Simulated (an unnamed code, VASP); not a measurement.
## One calculation of MoSeS, two programs

Contents of INCAR:

```
SYSTEM = MoSeS
PREC = Accurate ; ENCUT = 400
EDIFF = 1E-6 ; ISMEAR = 0
SIGMA = 0.04 ; LREAL = .False.
LASPH = .True. ; NELM = 120
ALGO = Normal ; ISIF = 2
LWAVE = .False. ; LCHARG = .False.
LDIPOL = .True. ; IDIPOL = 3
DIPOL = 0.5 0.5 0.636 ; GGA = PS
IVDW = 12 ; NBANDS = 20
GGA_COMPAT = .False. ; NELMDL = -8
```

KPOINTS

```
Automatic mesh
0
Gamma
  12 12 1
  0 0 0
```

Contents of POSCAR:

```
MoSeS
1.0
    3.2080239989      0.0000000000      0.0000000000
   -1.6040119995      2.7782302790      0.0000000000
    0.0000000000      0.0000000000     24.7600000000
S Mo Se
1 1 1
Direct
    0.6666666667      0.3333333333      0.5725087881
    0.3333333333      0.6666666667      0.6337369633
    0.6666666667      0.3333333333      0.7020709455
```

Input for the unnamed code:

```yaml
crystal:
  lattice:
    - [3.2080239989, 0.0, 0.0]
    - [-1.6040119995, 2.778230279, 0.0]
    - [0.0, 0.0, 24.76]
  atoms:
    - { symbol: S, position: [0.6666666667, 0.3333333333, 0.5725087881] }
    - { symbol: Mo, position: [0.3333333333, 0.6666666667, 0.6337369633] }
    - { symbol: Se, position: [0.6666666667, 0.3333333333, 0.7020709455] }
basis:
  ecutwfc: 420
kpoints:
  mp_grid: { grid: [12, 12, 1] }
hamiltonian:
  xc: pbesol
  dispersion: d3bj
  pseudopotentials: { kind: paw, paw: { folder: soft_1 } }
scf:
  occupations: { method: gaussian, width: 0.04 }
  n_extra_bands: 7
  max_iter: 160
output:
  forces: true
  eigenvalues: true
  write_density: true
  write_potential: true
  elf: true
  volumetric_format: npy
efield:
  axis: 3
  dipole_correction: true
```

Alike in both runs: task single point; functional PBEsol; dispersion D3(BJ); k mesh 12 × 12 × 1; occupations gaussian, width 0.04 eV; no spin polarisation.

|  | VASP | unnamed code |
| --- | --- | --- |
| version | VASP 6.6.1 | unnamed code |
| potentials or method | VASP PAW PBE potentials, release 64 (S, Mo_sv, Se), cutoff 400 eV | scalar-relativistic, plane waves, PAW |
| valence electrons in the cell | 26 | 36 |

The unnamed code gave:

```
gap on the k mesh at the Fermi level (eV) : 1.68
least direct gap on the mesh (eV)         : 1.68
rms of the force components (eV/Å)        : 0.030
```

**Question.** Estimate VASP's values.

**Answer.** gap on the k mesh at the Fermi level (eV): 1.68; least direct gap on the mesh (eV): 1.68; rms of the force components (eV/Å): 0.032.

VASP's potentials were made for PBE, not for PBEsol, and the unnamed code warns of the same on its side. Atom by atom the forces differ by 0.023 eV/Å (rms over components). VASP's potentials hold 26 valence electrons a cell and the unnamed code's 36, so a difference there can come from the potentials and not from the codes. The unnamed code's warnings: xc potential rough in thin density.

Run times:

|  | unnamed code | VASP |
| --- | --- | --- |
| wall time | 6.7 s | not given |
| run on | 2 threads | 1 core |
| processor | Intel Xeon Platinum 8488C (Sapphire Rapids) | Intel Xeon 6975P-C |
| launch command | `dft run input.yaml --threads 2 --pin off --max-ram 5120MiB --backend cpu --events-out ev --progress --plain --runs-dir out` | `mpirun -np 1 vasp_std > vasp.out` |

Each time is that of a single run on a shared host, so it is rough. A time includes anything else that the run computed. The unnamed code was a development build. These times show the scale of the cost.
